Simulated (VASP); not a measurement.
# WS2 (P6_3/mmc) in VASP: a series of runs

Aim: see how the results for WS2 move with the level of theory and the settings. Levels: PBE, r2SCAN. Tasks: single point.

Program: VASP 6.6.1. These are calculated values, not measurements. Logs are shortened: lines on timing, memory, paths and dates and some standing lists are left out, and cuts for length are marked.

**1. The cell of the first run**

Symmetry: P6_3/mmc, No. 194, hexagonal system. The conventional cell has a = 3.170 Å, b = 3.170 Å, c = 12.491 Å, α = 90.00°, β = 90.00°, γ = 120.00°. Within 3.2 Å of W (site symmetry -6m2) lie 6 S at 2.41 Å and 6 W at 3.17 Å. S (site symmetry 3m) has 3 W at 2.41 Å and 7 S at 3.13 to 3.17 Å within 3.2 Å.

**2. Single point, PBE**

INCAR reads:

```
SYSTEM = WS2
  PREC = Accurate
  ENCUT = 520
  EDIFF = 1E-6
  ISMEAR = 0
  SIGMA = 0.01
  LREAL = .FALSE.
  LASPH = .TRUE.
  NELM = 80
  ALGO = Normal
  ISIF = 2
  LWAVE = .FALSE.
  LCHARG = .FALSE.
  GGA = PE
  NBANDS = 35
```

KPOINTS reads:

```
regular mesh
0
G
  12 12 2
  0 0 0
```

POSCAR reads:

```
WS2
1.0
    3.1699463127      0.0000000000      0.0000000000
   -1.5849731563      2.7452540355      0.0000000000
    0.0000000000      0.0000000000     12.4910707260
W S
2 4
Direct
    0.3333333333      0.6666666667      0.2500000000
    0.6666666667      0.3333333333      0.7500000000
    0.6666666667      0.3333333333      0.3751079121
    0.6666666667      0.3333333333      0.1248920879
    0.3333333333      0.6666666667      0.8751079121
    0.3333333333      0.6666666667      0.6248920879
```

Potentials or basis: VASP PAW PBE potentials, release 64 (W_sv, S).

On the command line:

```sh
cat potpaw_PBE.64/W_sv/POTCAR potpaw_PBE.64/S/POTCAR > POTCAR
mpirun -np 1 vasp_std > vasp.out
```

OUTCAR:

```text
SYSTEM = WS2
   PREC = Accurate
   ENCUT = 520
   EDIFF = 1E-6
   ISMEAR = 0
   LREAL = .FALSE.
   LASPH = .TRUE.
   NELM = 80
   ISIF = 2
   GGA = PE

 ion  position               nearest neighbor table
   1  0.333  0.667  0.250-   3 2.41   4 2.41   3 2.41   4 2.41   3 2.41   4 2.41
   2  0.667  0.333  0.750-   5 2.41   6 2.41   5 2.41   6 2.41   5 2.41   6 2.41
   3  0.667  0.333  0.375-   1 2.41   1 2.41   1 2.41
   4  0.667  0.333  0.125-   1 2.41   1 2.41   1 2.41
   5  0.333  0.667  0.875-   2 2.41   2 2.41   2 2.41
   6  0.333  0.667  0.625-   2 2.41   2 2.41   2 2.41

  LATTYP: Found a hexagonal cell.
 ALAT       =     3.1699463127
 C/A-ratio  =     3.9404675959

  Lattice vectors:

 A1 = (   3.1699463127,   0.0000000000,   0.0000000000)
 A2 = (  -1.5849731563,   2.7452540355,   0.0000000000)
 A3 = (   0.0000000000,   0.0000000000,  12.4910707260)

Analysis of symmetry for initial positions (statically):
=====================================================================
 Subroutine PRICEL returns:
 Original cell was already a primitive cell.

 Routine SETGRP: Setting up the symmetry group for a
 hexagonal supercell.

 Subroutine GETGRP returns: Found 24 space group operations
 (whereof 12 operations were pure point group operations)
 out of a pool of 24 trial point group operations.

The static configuration has the point symmetry D_3d.
 The point group associated with its full space group is D_6h.

Analysis of symmetry for dynamics (positions and initial velocities):
=====================================================================
 Subroutine PRICEL returns:
 Original cell was already a primitive cell.

 Routine SETGRP: Setting up the symmetry group for a
 hexagonal supercell.

 Subroutine GETGRP returns: Found 24 space group operations
 (whereof 12 operations were pure point group operations)
 out of a pool of 24 trial point group operations.

The dynamic configuration has the point symmetry D_3d.
 The point group associated with its full space group is D_6h.

 Subroutine INISYM returns: Found 24 space group operations
 (whereof 12 operations are pure point group operations),
 and found     1 'primitive' translations

----------------------------------------------------------------------------------------

                                     Primitive cell

  volume of cell :     108.7011

  direct lattice vectors                    reciprocal lattice vectors
     3.169946313  0.000000000  0.000000000     0.315462756  0.182132507  0.000000000
    -1.584973156  2.745254035  0.000000000     0.000000000  0.364265014  0.000000000
     0.000000000  0.000000000 12.491070726     0.000000000  0.000000000  0.080057188

  length of vectors
     3.169946313  3.169946313 12.491070726     0.364265014  0.364265014  0.080057188

  position of ions in fractional coordinates (direct lattice)
     0.333333333  0.666666667  0.250000000
     0.666666667  0.333333333  0.750000000
     0.666666667  0.333333333  0.375107912
     0.666666667  0.333333333  0.124892088
     0.333333333  0.666666667  0.875107912
     0.333333333  0.666666667  0.624892088

  ion indices of the primitive-cell ions
   primitive index   ion index
                 1           1
                 2           2
                 3           3
                 4           4
                 5           5
                 6           6

----------------------------------------------------------------------------------------

 KPOINTS: regular mesh

Automatic generation of k-mesh.
 Grid dimensions read from file:
 generate k-points for:   12   12    2

 Generating k-lattice:

  Cartesian coordinates                     Fractional coordinates (reciprocal lattice)
     0.026288563  0.015177709  0.000000000     0.083333333  0.000000000  0.000000000
     0.000000000  0.030355418  0.000000000     0.000000000  0.083333333  0.000000000
     0.000000000  0.000000000  0.040028594     0.000000000  0.000000000  0.500000000

  Length of vectors
     0.030355418  0.030355418  0.040028594

  Shift w.r.t. Gamma in fractional coordinates (k-lattice)
     0.000000000  0.000000000  0.000000000

 Subroutine IBZKPT returns following result:
 ===========================================

 Found     38 irreducible k-points:

 Following reciprocal coordinates:
            Coordinates               Weight
  0.000000  0.000000  0.000000      1.000000
  0.083333  0.000000  0.000000      6.000000
  0.166667  0.000000  0.000000      6.000000
  0.250000  0.000000  0.000000      6.000000
  0.333333  0.000000  0.000000      6.000000
  0.416667  0.000000  0.000000      6.000000
[... 16 lines left out ...]
  0.250000  0.000000  0.500000      6.000000
  0.333333  0.000000  0.500000      6.000000
 [... further k-points ...]
   k-points           NKPTS =     38   k-points in BZ     NKDIM =     38   number of bands    NBANDS=     35
   number of dos      NEDOS =    301   number of ions     NIONS =      6
   total plane-waves  NPLWV =  55296
   dimension x,y,z NGX =    24 NGY =   24 NGZ =   96
   dimension x,y,z NGXF=    48 NGYF=   48 NGZF=  192
   ions per type =               2   4
   NGX,Y,Z   is equivalent  to a cutoff of  12.59, 12.59, 12.78 a.u.
   NGXF,Y,Z  is equivalent  to a cutoff of  25.17, 25.17, 25.55 a.u.
 SYSTEM =  WS2
   PREC   = accura    normal or accurate (medium, high low for compatibility)
   ISTART =      0    job   : 0-new  1-cont  2-samecut
   ICHARG =      2    charge: 1-file 2-atom 10-const
   ISPIN  =      1    spin polarized calculation?
   LNONCOLLINEAR =      F non collinear calculations
   LSORBIT =      F    spin-orbit coupling
   LASPH  =      T    aspherical Exc in radial PAW
   ENCUT  =  520.0 eV  38.22 Ry    6.18 a.u.   5.89  5.89 23.23*2*pi/ulx,y,z
   NELM   =     80;   NELMIN=  2; NELMDL= -5     # of ELM steps
   EDIFF  = 0.1E-05   stopping-criterion for ELM
   LREAL  =      F    real-space projection
   EDIFFG = 0.1E-04   stopping-criterion for IOM
   NSW    =      0    number of steps for IOM
   IBRION =     -1    ionic relax: 0-MD 1-quasi-New 2-CG
   NFREE  =      0    steps in history (QN), initial steepest desc. (CG)
   ISIF   =      2    stress and relaxation
   ISYM   =      2    0-nonsym 1-usesym 2-fastsym
   POTIM  = 0.5000    time-step for ionic-motion
   TEBEG  =    0.0;   TEEND  =   0.0 temperature during run
   PSTRESS=    0.0 pullay stress
   NELECT =      52.0000    total number of electrons
   NUPDOWN=      -1.0000    fix difference up-down
   EMIN   =  10.00;   EMAX   =-10.00  energy-range for DOS
   EFERMI =   0.00;   METHOD = LEGACY
   ISMEAR =     0;   SIGMA  =   0.01  broadening in eV -4-tet -1-fermi 0-gaus
   EFERMI_NEDOS =   21; number of points for ismear=-14 and -15
   IALGO  =     38    algorithm
   IMIX   =      4    mixing-type and parameters
     AMIX     =   0.40;   BMIX     =  1.00
     AMIX_MAG =   1.60;   BMIX_MAG =  1.00
  volume/ion in A,a.u.               =      18.12       122.26
  Fermi-wavevector in a.u.,A,eV,Ry     =   1.280357  2.419525 22.304238  1.639315
  Thomas-Fermi vector in A             =   2.412790
   LORBIT       =      0    0 simple, 1 ext, 2 COOP (PROOUT), +10 PAW based schemes
   GGA     = PE    functional components
   LHFCALC =     F    Hartree Fock is set to
   AEXX    =    0.0000 exact exchange contribution
   IVDW    =     0    specifies the selected vdW correction
   LEPSILON=     F    determine dielectric tensor
   LRPA    =     F    only Hartree local field effects (RPA)
 non-spin polarized calculation
 Gauss-broadening in eV      SIGMA  =   0.01
  energy-cutoff  :      520.00
  volume of cell :      108.70
 maximum number of plane-waves:      2947
 NGX is ok and might be reduce to    24

 number of electron      52.0000003 magnetization

 Free energy of the ion-electron system (eV)
  ---------------------------------------------------
  ext. energy  EPLUGINS =         0.00000000
  ---------------------------------------------------
  free energy    TOTEN  =       -47.27012613 eV

  energy without entropy =      -47.27012613  energy(sigma->0) =      -47.27012613

 E-fermi :   7.2544     XC(G=0): -10.8092

 val. band max:        7.1929207706   @ k =   0.0000   0.0000   0.0000
 cond. band min:       8.2547594007   @ k =   0.1667   0.1667   0.0000
 fundamental gap:      1.0618386301
 Fermi energy:         7.2543872228

 k-point     1 :       0.0000    0.0000    0.0000
  band No.  band energies     occupation
      1     -67.4169      2.00000
      2     -67.4169      2.00000
      3     -31.6652      2.00000
      4     -31.6652      2.00000
      5     -31.5059      2.00000
      6     -31.5059      2.00000
[... 27 lines left out ...]
     34       9.7333      0.00000
     35      11.8902      0.00000

 k-point     2 :       0.0833    0.0000    0.0000
  band No.  band energies     occupation
      1     -67.4157      2.00000
      2     -67.4157      2.00000
      3     -31.6609      2.00000
      4     -31.6609      2.00000
      5     -31.5298      2.00000
      6     -31.5298      2.00000
[... 27 lines left out ...]
     34       9.7285      0.00000
     35      12.4314      0.00000

 k-point     3 :       0.1667    0.0000    0.0000
  band No.  band energies     occupation
      1     -67.4124      2.00000
      2     -67.4124      2.00000
      3     -31.6492      2.00000
      4     -31.6492      2.00000
      5     -31.5945      2.00000
      6     -31.5945      2.00000
[... 27 lines left out ...]
     34      10.2613      0.00000
     35      13.5079      0.00000

 k-point     4 :       0.2500    0.0000    0.0000
  band No.  band energies     occupation
      1     -67.4080      2.00000
      2     -67.4080      2.00000
      3     -31.6817      2.00000
      4     -31.6817      2.00000
      5     -31.6331      2.00000
      6     -31.6331      2.00000
[... 27 lines left out ...]
     34      10.8260      0.00000
     35      13.9696      0.00000

 k-point     5 :       0.3333    0.0000    0.0000
  band No.  band energies     occupation
      1     -67.4036      2.00000
      2     -67.4036      2.00000
      3     -31.7677      2.00000
      4     -31.7677      2.00000
      5     -31.6169      2.00000
      6     -31.6169      2.00000
[... 638 lines left out ...]
 k-point    22 :       0.1667    0.0000    0.5000
  band No.  band energies     occupation
      1     -67.4124      2.00000
      2     -67.4124      2.00000
      3     -31.6492      2.00000
      4     -31.6492      2.00000
      5     -31.5945      2.00000
      6     -31.5945      2.00000
[... 27 lines left out ...]
     34      10.2138      0.00000
     35      13.6613      0.00000

 k-point    23 :       0.2500    0.0000    0.5000
  band No.  band energies     occupation
      1     -67.4080      2.00000
      2     -67.4080      2.00000
      3     -31.6817      2.00000
      4     -31.6817      2.00000
      5     -31.6331      2.00000
      6     -31.6331      2.00000
[... 27 lines left out ...]
     34      10.7290      0.00000
     35      13.8933      0.00000

 k-point    24 :       0.3333    0.0000    0.5000
  band No.  band energies     occupation
      1     -67.4036      2.00000
      2     -67.4036      2.00000
      3     -31.7677      2.00000
      4     -31.7677      2.00000
      5     -31.6169      2.00000
      6     -31.6169      2.00000
[... 27 lines left out ...]
     34      11.0973      0.00000
     35      13.1791      0.00000

 [... further k-points ...]

------------------------ aborting loop because EDIFF is reached ----------------------------------------

  FORCE on cell =-STRESS in cart. coord.  units (eV):
  Direction    XX          YY          ZZ          XY          YZ          ZX
  --------------------------------------------------------------------------------------
  -------------------------------------------------------------------------------------
  Total        1.8940718      1.8940718      2.8258401      0.0000000      0.0000000      0.0000000
  in kB       27.9172676     27.9172676     41.6508680      0.0000000      0.0000000      0.0000000
  external PRESSURE =      32.4951344 kB  Pullay stress =       0.0000000 kB

 VOLUME and BASIS-vectors are now :
 -----------------------------------------------------------------------------
  energy-cutoff  :      520.00
  volume of cell :      108.70
      direct lattice vectors                 reciprocal lattice vectors
     3.169946313  0.000000000  0.000000000     0.315462756  0.182132507  0.000000000
    -1.584973156  2.745254035  0.000000000     0.000000000  0.364265014  0.000000000
     0.000000000  0.000000000 12.491070726     0.000000000  0.000000000  0.080057188

 POSITION                                       TOTAL-FORCE (eV/Angst)
 -----------------------------------------------------------------------------------
     -0.00000      1.83017      3.12277        -0.000000     -0.000000     -0.000000
      1.58497      0.91508      9.36830         0.000000     -0.000000     -0.000000
      1.58497      0.91508      4.68550        -0.000000      0.000000      0.197963
      1.58497      0.91508      1.56004        -0.000000      0.000000     -0.197963
     -0.00000      1.83017     10.93103         0.000000     -0.000000      0.197963
     -0.00000      1.83017      7.80557         0.000000     -0.000000     -0.197963
 -----------------------------------------------------------------------------------
    total drift:                               -0.000000      0.000000     -0.000000

  FREE ENERGIE OF THE ION-ELECTRON SYSTEM (eV)
  ---------------------------------------------------
  free  energy   TOTEN  =       -47.2701261293 eV

  energy  without entropy=      -47.2701261293  energy(sigma->0) =      -47.27012613
```

It took 76 s on 1 thread of Intel Xeon Platinum 8488C (Sapphire Rapids), shared host; peak memory 0.28 GiB.

What came out:

| Item | Value |
| --- | --- |
| Free energy | -47.2701 eV |
| Pressure | 3.2 GPa |
| Largest force | 0.198 eV/Å |
| Band gap on the k mesh | 1.06 eV (least direct gap 1.78 eV) |

Forces in eV/Å, atoms in the order of the input:
```
W    0.000  0.000  0.000
W    0.000  0.000  0.000
S    0.000  0.000  0.198
S    0.000  0.000 -0.198
S    0.000  0.000  0.198
S    0.000  0.000 -0.198
```

Stress tensor (GPa, compression positive):
```
2.79 0.00 0.00
0.00 2.79 0.00
0.00 0.00 4.17
```

Levels at points of the mesh, in eV from the valence-band top:
```csv
k point,band 23,band 24,band 25,band 26,band 27,band 28,band 29,band 30
"(0.00, 0.00, 0.00)",-2.23,-1.58,-1.10,0.00,2.29,2.29,2.30,2.30
"(0.50, 0.00, 0.00)",-1.98,-1.82,-1.66,-1.50,2.27,2.31,2.61,2.85
"(0.00, 0.00, 0.50)",-2.25,-2.25,-0.31,-0.31,2.29,2.29,2.29,2.29
"(0.50, 0.00, 0.50)",-1.90,-1.90,-1.57,-1.57,2.29,2.29,2.75,2.75
```

Caveat: the cell stands under pressure; spin-orbit coupling is left out, which moves the levels of the heavy elements; this functional lacks dispersion, which binds layers or chains, so the pressure and a relaxed spacing across them are unreliable. A k mesh can miss the band edges.

(Part 1 of 2 ends here.)
